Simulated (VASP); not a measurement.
Set up this calculation in VASP 6.6.1, as the native input.

- Task: single point
- Functional: PBEsol
- Potentials or basis: VASP PAW PBE potentials, release 64 (Ra_sv, B)
- Cutoff: 500 eV
- k mesh: 6 × 6 × 4
- Occupations: gaussian, width 0.05 eV
- Spin: no spin polarisation
- Dipole correction: no
- Further INCAR settings: ALGO = Normal; EDIFF = 1e-06; NBANDS = 14

The structure of RaB lies in POSCAR:

```
RaB
1.0
    4.2356737115      0.0000000000      0.0000000000
   -2.1178368558      3.6682010363      0.0000000000
    0.0000000000      0.0000000000      3.7638442420
Ra B
1 1
Direct
    0.0000000000      0.0000000000      0.0000000000
    0.6666666667      0.3333333333      0.5000000000
```

One way to write it, as run:

INCAR

```
SYSTEM = RaB
  PREC = Accurate
  ENCUT = 500
  EDIFF = 1E-6
  ISMEAR = 0
  SIGMA = 0.05
  LREAL = .False.
  LASPH = .True.
  NELM = 120
  ALGO = Normal
  ISIF = 2
  LWAVE = .False.
  LCHARG = .False.
  GGA = PS
  NBANDS = 14
  GGA_COMPAT = .False.
```

KPOINTS

```
Automatic mesh
0
Gamma
  6 6 4
  0 0 0
```

Potentials or basis: VASP PAW PBE potentials, release 64 (Ra_sv, B).

Run with:

```sh
$ cat potpaw_PBE.64/Ra_sv/POTCAR potpaw_PBE.64/B/POTCAR > POTCAR
$ mpirun -np 1 vasp_std > vasp.out
```

Results of the run:

- Pressure: 0.0 GPa
- Band gap on the k mesh: zero (an odd number of electrons rules out a gap without spin polarisation)

Caveat: the k points lie up to 0.42 Å⁻¹ apart, too coarse for converged energies and pressures of a metal; the PAW data sets were made with another functional, which shifts forces and pressure a little; spin-orbit coupling is left out, which moves the levels of the heavy elements; an odd number of electrons without spin polarisation forces a metal; a magnetic or distorted state may lie lower.

Run time: 14 s on 1 thread of AMD EPYC 7R13 Processor (Zen 3), with other jobs on the host, peak memory 0.16 GiB.
